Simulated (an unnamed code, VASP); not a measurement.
# SnO2: VASP beside the unnamed code

```
Sn O
1.0
     1.60736    0.92801    4.62768
    -1.60736    0.92801    4.62768
     0.00000   -1.85602    4.62768
Sn O
1 2
Direct
  0.50000 0.50000 0.50000
  0.23462 0.23462 0.23462
  0.76538 0.76538 0.76538
```

Alike in both runs: task single point; functional PBE; k mesh 12 × 12 × 12; occupations gaussian, width 0.02 eV; no spin polarisation.

|  | VASP | unnamed code |
| --- | --- | --- |
| version | VASP 6.6.1 | unnamed code |
| potentials or method | VASP PAW PBE potentials, release 64 (Sn_d, O) | scalar-relativistic, plane waves, PAW |
| plane-wave cutoff (eV) | 520 | 420 |
| valence electrons in the cell | 26 | 26 |

|  | VASP | unnamed code | unnamed code less VASP |
| --- | --- | --- | --- |
| gap on the k mesh at the Fermi level (eV) | 2.12 | 2.14 | +0.020 |
| least direct gap on the mesh (eV) | 2.35 | 2.36 | +0.014 |
| pressure (GPa) | 9.0 | 8.3 | -0.65 |
| traceless stress, the component that is largest in VASP (GPa) | -1.31 | -0.84 | +0.464 |
| rms of the force components (eV/Å) | 0.489 | 0.464 | -0.0249 |

Atom by atom the forces differ by 0.025 eV/Å (rms over components). With one functional, cell and mesh, what is left measures potentials, basis and numerics.
